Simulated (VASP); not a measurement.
# LiTaO3 (R3c) in VASP: a series of runs, part 2 of 2

VASP 6.6.1.

## 3. Single point, PBE

This run uses another cell than the first one, of 10.57 Å³/atom.

File INCAR:

```
SYSTEM = LiTaO3
PREC = Accurate
ENCUT = 750
EDIFF = 1E-6
ISMEAR = 0
SIGMA = 0.01
LREAL = .False.
LASPH = .True.
NELM = 120
ALGO = Normal
ISIF = 2
LWAVE = .False.
LCHARG = .False.
GGA = PE
NBANDS = 43
GGA_COMPAT = .False.
```

File KPOINTS:

```
regular mesh
0
Gamma
  6 6 6
  0 0 0
```

File POSCAR:

```
LiTaO3
1.0
    2.5770000000      1.4878320000      4.5943330000
   -2.5770000000      1.4878320000      4.5943330000
    0.0000000000     -2.9756630000      4.5943330000
Li Ta O
2 2 6
Direct
    0.2808000000      0.2808000000      0.2808000000
    0.7808000000      0.7808000000      0.7808000000
    0.0009000000      0.0009000000      0.0009000000
    0.5009000000      0.5009000000      0.5009000000
    0.1192700000      0.3637000000      0.7264300000
    0.7264300000      0.1192700000      0.3637000000
    0.3637000000      0.7264300000      0.1192700000
    0.2264300000      0.8637000000      0.6192700000
    0.8637000000      0.6192700000      0.2264300000
    0.6192700000      0.2264300000      0.8637000000
```

Potentials or basis: VASP PAW PBE potentials, release 64 (Li_sv, Ta_pv, O).

On the command line:

```
$ cat potpaw_PBE.64/Li_sv/POTCAR potpaw_PBE.64/Ta_pv/POTCAR potpaw_PBE.64/O/POTCAR > POTCAR
$ mpirun -np 1 vasp_std > vasp.out
```

OUTCAR:

```text
SYSTEM = LiTaO3
   PREC = Accurate
   ENCUT = 750
   EDIFF = 1E-6
   ISMEAR = 0
   LREAL = .False.
   LASPH = .True.
   NELM = 120
   ISIF = 2
   GGA = PE

 ion  position               nearest neighbor table
   1  0.281  0.281  0.281-  10 2.04   9 2.04   8 2.04   4 3.03   3 3.07   3 3.07   3 3.07
   2  0.781  0.781  0.781-   6 2.04   5 2.04   7 2.04   3 3.03   4 3.07   4 3.07   4 3.07
   3  0.001  0.001  0.001-   6 1.91   7 1.91   5 1.91   8 2.07  10 2.07   9 2.07   2 3.03   1 3.07
                             1 3.07   1 3.07
   4  0.501  0.501  0.501-  10 1.91   8 1.91   9 1.91   7 2.07   6 2.07   5 2.07   1 3.03   2 3.07
                             2 3.07   2 3.07
[... 1332 lines left out ...]

 VOLUME and BASIS-vectors are now :
 -----------------------------------------------------------------------------
  energy-cutoff  :      750.00
  volume of cell :      105.69
      direct lattice vectors                 reciprocal lattice vectors
     2.577000000  1.487832000  4.594333000     0.194024059  0.112019841  0.072553142
    -2.577000000  1.487832000  4.594333000    -0.194024059  0.112019841  0.072553142
     0.000000000 -2.975663000  4.594333000     0.000000000 -0.224039682  0.072553167

 POSITION                                       TOTAL-FORCE (eV/Angst)
 -----------------------------------------------------------------------------------
      0.00000      0.00000      3.87027        -0.000000      0.000000      0.048076
      0.00000      0.00000     10.76177        -0.000000      0.000000      0.048076
      0.00000      0.00000      0.01240        -0.000000     -0.000000     -0.260737
      0.00000      0.00000      6.90390        -0.000000     -0.000000     -0.260737
     -0.62990     -1.44303      5.55639        -0.235728      0.146167      0.070887
      1.56465      0.17601      5.55639        -0.008721     -0.277230      0.070887
     -0.93476      1.26702      5.55639         0.244449      0.131063      0.070887
     -1.64224     -0.22081      7.85355        -0.244449      0.131063      0.070887
      0.62990      1.53263      7.85355         0.235728      0.146167      0.070887
      1.01235     -1.31182      7.85355         0.008721     -0.277230      0.070887
 -----------------------------------------------------------------------------------
    total drift:                               -0.000000     -0.000004      0.000269

  FREE ENERGIE OF THE ION-ELECTRON SYSTEM (eV)
  ---------------------------------------------------
  free  energy   TOTEN  =       -84.3693975419 eV

  energy  without entropy=      -84.3693975419  energy(sigma->0) =      -84.36939754
```

It took 8.2 min on 1 thread of Oxide Virtual Turin-like, shared host; peak memory 0.43 GiB.

What came out:

| Property | Result |
| --- | --- |
| Free energy | -84.3694 eV |
| Pressure | 5.8 GPa |
| Largest force | 0.286 eV/Å |
| Band gap on the k mesh | 3.87 eV (least direct gap 3.89 eV) |

Forces in eV/Å, atoms in the order of the input:
```
Li   0.000  0.000  0.048
Li   0.000  0.000  0.048
Ta   0.000  0.000 -0.261
Ta   0.000  0.000 -0.261
O   -0.236  0.146  0.071
O   -0.009 -0.277  0.071
O    0.244  0.131  0.071
O   -0.244  0.131  0.071
O    0.236  0.146  0.071
O    0.009 -0.277  0.071
```

Caveat: the cell stands under pressure; spin-orbit coupling is left out, which moves the levels of the heavy elements. PBE gaps usually lie below the measured ones, often by a third to a half.

## 4. Single point, PBE

This run uses another cell than the first one, of 10.83 Å³/atom.

File INCAR:

```
SYSTEM = LiTaO3
  ALGO = Normal
  EDIFF = 1E-6
  ENCUT = 750
  GGA = PE
  GGA_COMPAT = .FALSE.
  ISIF = 2
  ISMEAR = 0
  LASPH = .TRUE.
  LCHARG = .FALSE.
  LREAL = .FALSE.
  LWAVE = .FALSE.
  NBANDS = 43
  NELM = 120
  PREC = Accurate
  SIGMA = 0.01
```

File KPOINTS:

```
k-points
0
G
  6 6 6
  0 0 0
```

POSCAR: that of step 3 with these lines changed.

```diff
@@ -2,5 +2,5 @@
 1.0
-    2.5770000000      1.4878320000      4.5943330000
-   -2.5770000000      1.4878320000      4.5943330000
-    0.0000000000     -2.9756630000      4.5943330000
+    2.5982984865      1.5001286899      4.6323044162
+   -2.5982984865      1.5001286899      4.6323044162
+    0.0000000000     -3.0002563715      4.6323044162
 Li Ta O
```

On the command line:

```
$ cat potpaw_PBE.64/Li_sv/POTCAR potpaw_PBE.64/Ta_pv/POTCAR potpaw_PBE.64/O/POTCAR > POTCAR
$ mpirun -np 1 vasp_std > vasp.out
```

It took 6.3 min on 1 thread of Oxide Virtual Turin-like, shared host; peak memory 0.44 GiB.

Results (log left out):

```
Free energy            : -84.4216 eV
Pressure               : 0.1 GPa
Largest force          : 0.101 eV/Å
Band gap on the k mesh : 3.77 eV (least direct gap 3.78 eV)
```

Forces in eV/Å, atoms in the order of the input:
```
Li   0.000  0.000  0.043
Li   0.000  0.000  0.043
Ta   0.000  0.000 -0.101
Ta   0.000  0.000 -0.101
O   -0.009 -0.029  0.019
O    0.030  0.006  0.019
O   -0.020  0.022  0.019
O    0.020  0.022  0.019
O    0.009 -0.029  0.019
O   -0.030  0.006  0.019
```

Stress tensor (GPa, compression positive):
```
-0.06  0.00  0.00
 0.00 -0.06  0.00
 0.00  0.00  0.26
```

Levels at points of the mesh, in eV from the valence-band top:
| k point | band 28 | band 29 | band 30 | band 31 | band 32 | band 33 | band 34 | band 35 | band 36 | band 37 |
| --- | --- | --- | --- | --- | --- | --- | --- | --- | --- | --- |
| (0.00, 0.00, 0.00) | -0.48 | -0.48 | -0.37 | -0.02 | -0.02 | 3.77 | 3.77 | 4.10 | 5.72 | 5.72 |
| (0.50, 0.00, 0.00) | -0.38 | -0.35 | -0.35 | -0.24 | -0.24 | 4.52 | 4.52 | 5.17 | 5.17 | 5.39 |
| (0.50, 0.50, 0.00) | -1.02 | -0.91 | -0.57 | -0.45 | -0.25 | 3.82 | 4.45 | 5.01 | 5.09 | 5.80 |
| (0.50, 0.50, 0.50) | -0.69 | -0.29 | -0.29 | -0.29 | -0.29 | 5.08 | 5.08 | 5.35 | 5.35 | 5.35 |

Caveat: spin-orbit coupling is left out, which moves the levels of the heavy elements.

## 5. The runs side by side

| cell | gap on the mesh (eV) | pressure (GPa) | largest force (eV/Å) |
| --- | --- | --- | --- |
| a = 5.428 Å, angles 56.2°, 10 atoms | 3.98 | 12.3 | 0.61 |
| a = 5.474 Å, angles 56.2°, 10 atoms | 3.87 | 5.8 | 0.29 |
| a = 5.519 Å, angles 56.2°, 10 atoms | 3.77 | 0.1 | 0.10 |

Alike in all rows: task single point; level PBE; potentials or basis VASP PAW PBE potentials, release 64 (Li_sv, Ta_pv, O); no spin polarisation; k mesh 6 × 6 × 6; cutoff (eV) 750; smearing gaussian 0.01 eV.

Caveats: spin-orbit coupling is left out, which moves the levels of the heavy elements; the cell stands under pressure (at least some runs).

Total energies depend on the potentials used, so only differences within one code and one set of settings carry meaning.
